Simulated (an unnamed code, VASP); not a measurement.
# One calculation of Pt, two programs

The input INCAR:

```
ALGO     = Fast           # electronic algorithm
EDIFF    = 1E-6           # SCF threshold, eV
ENCUT    = 520            # plane-wave cutoff, eV
GGA      = CA             # functional
ISIF     = 2              # what is computed and relaxed
ISMEAR   = 0              # smearing method
LASPH    = T              # aspherical terms in the spheres
LCHARG   = F              # write CHGCAR
LREAL    = F              # projectors in reciprocal space
LWAVE    = F              # write WAVECAR
NBANDS   = 11             # bands
NELM     = 80             # most SCF steps
PREC     = Accurate       # precision mode
SIGMA    = 0.15           # smearing width, eV
```

The input KPOINTS:

```
k-points
0
Gamma
  22 22 22
```

The input POSCAR:

```
Pt
1.0
    0.0000000000      2.0494410827      1.8971676103
    2.0494410827      0.0000000000      1.8971676103
    2.0494410827      2.0494410827      0.0000000000
Pt
1
Direct
    0.0000000000      0.0000000000      0.0000000000
```

Input for the unnamed code:

```yaml
crystal:
  lattice:
    - [0.0, 2.0494410827, 1.8971676103]
    - [2.0494410827, 0.0, 1.8971676103]
    - [2.0494410827, 2.0494410827, 0.0]
  atoms:
    - { symbol: Pt, position: [0.0, 0.0, 0.0] }
basis:
  ecutwfc: 420
kpoints:
  mp_grid: { grid: [22, 22, 22] }
hamiltonian:
  xc: lda
  pseudopotentials: { kind: paw, paw: { folder: soft_1 } }
scf:
  occupations: { method: gaussian, width: 0.15 }
output:
  forces: true
  stress: true
  eigenvalues: true
```

Alike in both runs: task single point; functional LDA; k mesh 22 × 22 × 22; occupations gaussian, width 0.15 eV; no spin polarisation.

|  | VASP | unnamed code |
| --- | --- | --- |
| version | VASP 6.6.1 | unnamed code |
| potentials or method | VASP PAW LDA potentials, release 64 (Pt), cutoff 520 eV | scalar-relativistic, plane waves, PAW |
| valence electrons in the cell | 10 | 18 |

```tsv
	VASP	unnamed code	unnamed code less VASP
gap on the k mesh at the Fermi level (eV)	none	none	-
pressure (GPa)	-18.2	-18.7	-0.57
traceless stress, the component that is largest in VASP (GPa)	2.98	2.95	-0.025
```

LDA's correlation is that of Perdew and Zunger in VASP and of Perdew and Wang (1992) in the unnamed code. A gap of «none» marks a metal or a gap that the smearing closes. VASP's potentials hold 10 valence electrons a cell and the unnamed code's 18, so a difference there can come from the potentials and not from the codes.

Spin-orbit coupling is off throughout.

How long it took:

- unnamed code: 5.8 s of wall time on 1 thread of an Intel Xeon 6975P-C (Granite Rapids), started by `dft run input.yaml --threads 1 --pin off --max-ram 2048MiB --backend cpu --events-out ev --progress --plain --runs-dir out`.

Each time is that of a single run on a shared host, so it is rough. A time includes anything else that the run computed. The unnamed code was a development build. These times show the scale of the cost.
